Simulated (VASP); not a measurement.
# ZrAl3B3N: single point with PBE

Crystal: ZrAl3B3N.

```
Zr Al B N
1.0
    -2.41282    2.41282    6.07536
     2.41282   -2.41282    6.07536
     2.41282    2.41282   -6.07536
Zr Al B N
1 3 3 1
Direct
  0.75000 0.25000 0.50000
  0.30200 0.30200 0.00000
  0.69800 0.69800 0.00000
  0.50000 0.50000 0.00000
  0.13155 0.13155 0.00000
  0.86845 0.86845 0.00000
  0.00000 0.00000 0.00000
  0.25000 0.75000 0.50000
```

The cell was generated, and may not be a known phase.

```yaml
Program: VASP 6.6.1
Task: single point
Functional: PBE
Potentials_or_basis: VASP PAW PBE potentials, release 64 (Zr_sv, Al, B, N)
Cutoff: 520 eV
k_mesh: 4 × 4 × 4
Occupations: gaussian, width 0.15 eV
Spin: no spin polarisation
Dipole_correction: no
Further_INCAR_settings: ALGO = Normal; EDIFF = 1e-06; NBANDS = 28
```

```
Pressure               : 0.0 GPa
Largest force          : 0.007 eV/Å
Band gap on the k mesh : zero (an odd number of electrons rules out a gap without spin polarisation)
```

Forces in eV/Å, atoms in the order of the input:
```
Zr   0.000  0.000  0.000
Al   0.000  0.000 -0.001
Al   0.000  0.000  0.001
Al   0.000  0.000  0.000
B    0.000  0.000 -0.007
B    0.000  0.000  0.007
B    0.000  0.000  0.000
N    0.000  0.000  0.000
```

Levels at points of the mesh, in eV from the Fermi level:
| k point | band 13 | band 14 | band 15 | band 16 | band 17 | band 18 | band 19 | band 20 | band 21 | band 22 |
| --- | --- | --- | --- | --- | --- | --- | --- | --- | --- | --- |
| (0.00, 0.00, 0.00) | -2.55 | -2.19 | -2.19 | -0.11 | 0.16 | 0.82 | 0.82 | 1.24 | 1.24 | 1.31 |
| (0.50, 0.00, 0.00) | -2.25 | -1.54 | -0.93 | -0.54 | -0.28 | -0.10 | 0.61 | 0.84 | 0.96 | 1.67 |
| (0.50, 0.50, 0.00) | -2.54 | -1.74 | -1.62 | -1.14 | -0.91 | -0.31 | -0.13 | 0.82 | 1.40 | 1.51 |
| (0.50, 0.50, 0.50) | -2.08 | -1.24 | -1.24 | -1.22 | -0.62 | -0.62 | 0.18 | 1.11 | 1.44 | 2.06 |

It took 54 s on 1 thread of Intel Xeon 8481C, on a shared host, peak memory 0.42 GiB.

Caveat: an odd number of electrons without spin polarisation forces a metal; a magnetic or distorted state may lie lower.
